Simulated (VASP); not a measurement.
# TiH3 (P1) in VASP: single point with PBE

Aim: the single point of TiH3 with PBE.

Program: VASP 6.6.1. These are calculated values, not measurements. Logs are shortened: lines on timing, memory, paths and dates and some standing lists are left out, and cuts for length are marked.

**1. The cell of the first run**

The typed cell holds 8 atoms: a = 3.165 Å, b = 3.167 Å, c = 5.584 Å, α = 89.98°, β = 90.01°, γ = 119.99°.

**2. Single point, PBE**

INCAR

```
PREC = Accurate
ENCUT = 520
EDIFF = 1E-7
ISMEAR = 0
SIGMA = 0.2
LREAL = F
LASPH = T
NELM = 80
ALGO = Normal
ISIF = 2
LWAVE = F
LCHARG = T
GGA = PE
LELF = T
LVHAR = T
NBANDS = 25
```

KPOINTS

```
regular mesh
0
Gamma
  9 9 4
```

POSCAR

```
TiH3
1.0
    3.1646072982     -0.0005727546     -0.0001540908
   -1.5827973221      2.7433692025      0.0005865195
   -0.0002778383      0.0010577665      5.5842405493
Ti H
2 6
Direct
    0.3328434137      0.6657635998      0.2500938897
    0.6663152581      0.3334768031      0.7498895840
    0.3336095327      0.6669706004      0.5940022605
    0.3334195098      0.6668405034      0.9060047550
    0.6671028851      0.3336060373      0.4059797347
    0.6669540750      0.3335949266      0.0939383585
    0.0000107427     -0.0002663040      0.2496812466
   -0.0002554171      0.0000138333      0.7504101711
```

Potentials or basis: VASP PAW PBE potentials, release 64 (Ti_sv, H).

Run with:

```sh
> cat potpaw_PBE.64/Ti_sv/POTCAR potpaw_PBE.64/H/POTCAR > POTCAR
> mpirun -np 1 vasp_std > vasp.out
```

OUTCAR:

```text
PREC = Accurate
   ENCUT = 520
   EDIFF = 1E-7
   ISMEAR = 0
   LREAL = F
   LASPH = T
   NELM = 80
   ISIF = 2
   GGA = PE

 ion  position               nearest neighbor table
   1  0.333  0.666  0.250-   7 1.83   7 1.83   7 1.83
   2  0.666  0.333  0.750-   8 1.83   8 1.83   8 1.83
   3  0.334  0.667  0.594-
   4  0.333  0.667  0.906-
   5  0.667  0.334  0.406-
   6  0.667  0.334  0.094-
   7  0.000  1.000  0.250-   1 1.83   1 1.83   1 1.83
   8  1.000  0.000  0.750-   2 1.83   2 1.83   2 1.83

  LATTYP: Found a triclinic cell.
 ALAT       =     3.1672262767
 B/A-ratio  =     0.9991731178
 C/A-ratio  =     1.7631328388
 COS(alpha) =     0.0000984802
 COS(beta)  =     0.0003741188
 COS(gamma) =     0.4998991863

  Lattice vectors:

 A1 = (  -1.5827973221,   2.7433692025,   0.0005865195)
 A2 = (  -3.1646072982,   0.0005727546,   0.0001540908)
 A3 = (  -0.0002778383,   0.0010577665,   5.5842405493)

Analysis of symmetry for initial positions (statically):
=====================================================================
 Subroutine PRICEL returns:
 Original cell was already a primitive cell.

 Routine SETGRP: Setting up the symmetry group for a
 triclinic supercell.

 Subroutine GETGRP returns: Found  1 space group operations
 (whereof  1 operations were pure point group operations)
 out of a pool of  2 trial point group operations.

The static configuration has the point symmetry C_1 .

Analysis of symmetry for dynamics (positions and initial velocities):
=====================================================================
 Subroutine PRICEL returns:
 Original cell was already a primitive cell.

 Routine SETGRP: Setting up the symmetry group for a
 triclinic supercell.

 Subroutine GETGRP returns: Found  1 space group operations
 (whereof  1 operations were pure point group operations)
 out of a pool of  2 trial point group operations.

The dynamic configuration has the point symmetry C_1 .

 Subroutine INISYM returns: Found  1 space group operations
 (whereof  1 operations are pure point group operations),
 and found     1 'primitive' translations

----------------------------------------------------------------------------------------

                                     Primitive cell

  volume of cell :      48.4756

  direct lattice vectors                    reciprocal lattice vectors
     3.164607298 -0.000572755 -0.000154091     0.316027973  0.182333548 -0.000018814
    -1.582797322  2.743369202  0.000586520     0.000065976  0.364553363 -0.000069050
    -0.000277838  0.001057767  5.584240549     0.000008714 -0.000033258  0.179075387

  length of vectors
     3.164607354  3.167226277  5.584240656     0.364855043  0.364553375  0.179075390

  position of ions in fractional coordinates (direct lattice)
     0.332843414  0.665763600  0.250093890
     0.666315258  0.333476803  0.749889584
     0.333609533  0.666970600  0.594002260
     0.333419510  0.666840503  0.906004755
     0.667102885  0.333606037  0.405979735
     0.666954075  0.333594927  0.093938358
     0.000010743  0.999733696  0.249681247
     0.999744583  0.000013833  0.750410171

  ion indices of the primitive-cell ions
   primitive index   ion index
                 1           1
                 2           2
                 3           3
                 4           4
                 5           5
                 6           6
                 7           7
                 8           8

----------------------------------------------------------------------------------------

 KPOINTS: regular mesh

Automatic generation of k-mesh.
 Grid dimensions read from file:
 generate k-points for:    9    9    4

 Generating k-lattice:

  Cartesian coordinates                     Fractional coordinates (reciprocal lattice)
     0.035114219  0.020259283 -0.000002090     0.111111111 -0.000000000 -0.000000000
     0.000007331  0.040505929 -0.000007672    -0.000000000  0.111111111 -0.000000000
     0.000002178 -0.000008315  0.044768847     0.000000000  0.000000000  0.250000000

  Length of vectors
     0.040539449  0.040505931  0.044768848

  Shift w.r.t. Gamma in fractional coordinates (k-lattice)
     0.000000000  0.000000000  0.000000000

 Subroutine IBZKPT returns following result:
 ===========================================

 Found    163 irreducible k-points:

 Following reciprocal coordinates:
            Coordinates               Weight
  0.000000  0.000000  0.000000      1.000000
  0.111111 -0.000000 -0.000000      2.000000
  0.222222 -0.000000  0.000000      2.000000
  0.333333 -0.000000 -0.000000      2.000000
  0.444444 -0.000000  0.000000      2.000000
 -0.000000  0.111111  0.000000      2.000000
[... 16 lines left out ...]
 -0.111111  0.222222  0.000000      2.000000
 -0.000000  0.333333 -0.000000      2.000000
 [... further k-points ...]
   k-points           NKPTS =    163   k-points in BZ     NKDIM =    163   number of bands    NBANDS=     25
   number of dos      NEDOS =    301   number of ions     NIONS =      8
   total plane-waves  NPLWV =  24192
   dimension x,y,z NGX =    24 NGY =   24 NGZ =   42
   dimension x,y,z NGXF=    48 NGYF=   48 NGZF=   84
   ions per type =               2   6
   NGX,Y,Z   is equivalent  to a cutoff of  12.61, 12.60, 12.50 a.u.
   NGXF,Y,Z  is equivalent  to a cutoff of  25.22, 25.19, 25.01 a.u.
 SYSTEM =  unknown system
   PREC   = accura    normal or accurate (medium, high low for compatibility)
   ISTART =      0    job   : 0-new  1-cont  2-samecut
   ICHARG =      2    charge: 1-file 2-atom 10-const
   ISPIN  =      1    spin polarized calculation?
   LNONCOLLINEAR =      F non collinear calculations
   LSORBIT =      F    spin-orbit coupling
   LASPH  =      T    aspherical Exc in radial PAW
   ENCUT  =  520.0 eV  38.22 Ry    6.18 a.u.   5.88  5.89 10.38*2*pi/ulx,y,z
   NELM   =     80;   NELMIN=  2; NELMDL= -5     # of ELM steps
   EDIFF  = 0.1E-06   stopping-criterion for ELM
   LREAL  =      F    real-space projection
   EDIFFG = 0.1E-05   stopping-criterion for IOM
   NSW    =      0    number of steps for IOM
   IBRION =     -1    ionic relax: 0-MD 1-quasi-New 2-CG
   NFREE  =      0    steps in history (QN), initial steepest desc. (CG)
   ISIF   =      2    stress and relaxation
   ISYM   =      2    0-nonsym 1-usesym 2-fastsym
   POTIM  = 0.5000    time-step for ionic-motion
   TEBEG  =    0.0;   TEEND  =   0.0 temperature during run
   PSTRESS=    0.0 pullay stress
   NELECT =      30.0000    total number of electrons
   NUPDOWN=      -1.0000    fix difference up-down
   EMIN   =  10.00;   EMAX   =-10.00  energy-range for DOS
   EFERMI =   0.00;   METHOD = LEGACY
   ISMEAR =     0;   SIGMA  =   0.20  broadening in eV -4-tet -1-fermi 0-gaus
   EFERMI_NEDOS =   21; number of points for ismear=-14 and -15
   IALGO  =     38    algorithm
   IMIX   =      4    mixing-type and parameters
     AMIX     =   0.40;   BMIX     =  1.00
     AMIX_MAG =   1.60;   BMIX_MAG =  1.00
  volume/ion in A,a.u.               =       6.06        40.89
  Fermi-wavevector in a.u.,A,eV,Ry     =   1.395107  2.636371 26.481354  1.946325
  Thomas-Fermi vector in A             =   2.518591
   LORBIT       =      0    0 simple, 1 ext, 2 COOP (PROOUT), +10 PAW based schemes
   GGA     = PE    functional components
   LHFCALC =     F    Hartree Fock is set to
   AEXX    =    0.0000 exact exchange contribution
   IVDW    =     0    specifies the selected vdW correction
   LEPSILON=     F    determine dielectric tensor
   LRPA    =     F    only Hartree local field effects (RPA)
 non-spin polarized calculation
 Gauss-broadening in eV      SIGMA  =   0.20
  energy-cutoff  :      520.00
  volume of cell :       48.48
 maximum number of plane-waves:      1318
   NGX = 11   NGY = 11   NGZ = 21

 number of electron      30.0000006 magnetization

 Free energy of the ion-electron system (eV)
  ---------------------------------------------------
  ext. energy  EPLUGINS =         0.00000000
  ---------------------------------------------------
  free energy    TOTEN  =       -38.26245426 eV

  energy without entropy =      -38.20094947  energy(sigma->0) =      -38.23170186

 E-fermi :   7.5412     XC(G=0): -11.5093

 val. band max:        7.5351876545   @ k =  -0.0000   0.4444   0.2500
 cond. band min:       7.5700775316   @ k =  -0.0000   0.3333  -0.0000
 fundamental gap:      0.0348898771
 Fermi energy:         7.5412323280

 k-point     1 :       0.0000    0.0000    0.0000
  band No.  band energies     occupation
      1     -50.0196      2.00000
      2     -49.9937      2.00000
      3     -26.4426      2.00000
      4     -26.2089      2.00000
      5     -26.1578      2.00000
      6     -26.1573      2.00000
[... 17 lines left out ...]
     24      11.1684      0.00000
     25      19.5816      0.00000

 k-point     2 :       0.1111   -0.0000   -0.0000
  band No.  band energies     occupation
      1     -50.0148      2.00000
      2     -49.9903      2.00000
      3     -26.4314      2.00000
      4     -26.2105      2.00000
      5     -26.1925      2.00000
      6     -26.1707      2.00000
[... 17 lines left out ...]
     24      11.4387      0.00000
     25      18.3393      0.00000

 k-point     3 :       0.2222   -0.0000    0.0000
  band No.  band energies     occupation
      1     -50.0025      2.00000
      2     -49.9819      2.00000
      3     -26.4013      2.00000
      4     -26.2817      2.00000
      5     -26.2597      2.00000
      6     -26.2163      2.00000
[... 552 lines left out ...]
 k-point    23 :      -0.1111    0.2222    0.0000
  band No.  band energies     occupation
      1     -50.0063      2.00000
      2     -49.9845      2.00000
      3     -26.4108      2.00000
      4     -26.2478      2.00000
      5     -26.2360      2.00000
      6     -26.2142      2.00000
[... 17 lines left out ...]
     24      12.3587      0.00000
     25      16.8328      0.00000

 k-point    24 :      -0.0000    0.3333   -0.0000
  band No.  band energies     occupation
      1     -49.9880      2.00000
      2     -49.9731      2.00000
      3     -26.3829      2.00000
      4     -26.3619      2.00000
      5     -26.3578      2.00000
      6     -26.2281      2.00000
[... 17 lines left out ...]
     24      13.6752      0.00000
     25      15.5251      0.00000

 [... further k-points ...]
[... 5 lines left out ...]
  --------------------------------------------------------------------------------------
  -------------------------------------------------------------------------------------
  Total        0.0163091     -0.0068684     -0.0603721      0.0126190     -0.0068995      0.0017905
  in kB        0.5390375     -0.2270098     -1.9953725      0.4170737     -0.2280354      0.0591781
  external PRESSURE =      -0.5611149 kB  Pullay stress =       0.0000000 kB

 VOLUME and BASIS-vectors are now :
 -----------------------------------------------------------------------------
  energy-cutoff  :      520.00
  volume of cell :       48.48
      direct lattice vectors                 reciprocal lattice vectors
     3.164607298 -0.000572755 -0.000154091     0.316027973  0.182333548 -0.000018814
    -1.582797322  2.743369202  0.000586520     0.000065976  0.364553363 -0.000069050
    -0.000277838  0.001057767  5.584240549     0.000008714 -0.000033258  0.179075387

 POSITION                                       TOTAL-FORCE (eV/Angst)
 -----------------------------------------------------------------------------------
     -0.00052      1.82651      1.39692        -0.001534      0.010154     -0.002730
      1.58059      0.91526      4.18766         0.007721     -0.002225      0.002343
     -0.00010      1.83018      3.31739        -0.001334     -0.000768     -0.001897
     -0.00058      1.83016      5.05969        -0.000454     -0.000440      0.000841
      1.58298      0.91525      2.26718        -0.001685     -0.002982      0.001507
      1.58261      0.91489      0.52467        -0.000889     -0.002555      0.000406
     -1.58241      2.74290      1.39487        -0.000363     -0.001077      0.000795
      3.16357      0.00026      4.19032        -0.001463     -0.000107     -0.001266
 -----------------------------------------------------------------------------------
    total drift:                                0.000034      0.000051      0.000002

  FREE ENERGIE OF THE ION-ELECTRON SYSTEM (eV)
  ---------------------------------------------------
  free  energy   TOTEN  =       -38.2624542554 eV

  energy  without entropy=      -38.2009494743  energy(sigma->0) =      -38.23170186
```

It took 2.5 min on 1 thread of AMD EPYC 7R13 (Zen 3), shared host; peak memory 0.25 GiB.

What came out:

```
Free energy            : -38.2625 eV
Pressure               : -0.1 GPa
Largest force          : 0.011 eV/Å
Band gap on the k mesh : zero (band 15 reaches 8.08 eV, above the bottom of band 16 at 6.97 eV)
```

Forces on the atoms (eV/Å):
```
Ti  -0.002  0.010 -0.003
Ti   0.008 -0.002  0.002
H   -0.001 -0.001 -0.002
H    0.000  0.000  0.001
H   -0.002 -0.003  0.002
H   -0.001 -0.003  0.000
H    0.000 -0.001  0.001
H   -0.001  0.000 -0.001
```

Levels at points of the mesh, in eV from the Fermi level:
```tsv
k point	band 12	band 13	band 14	band 15	band 16	band 17	band 18	band 19
(0.00, 0.00, 0.00)	-3.18	-0.56	-0.55	-0.33	-0.32	0.67	0.67	0.70
(0.00, 0.00, 0.50)	-4.81	-0.54	-0.54	-0.53	-0.53	0.85	0.86	1.25
```
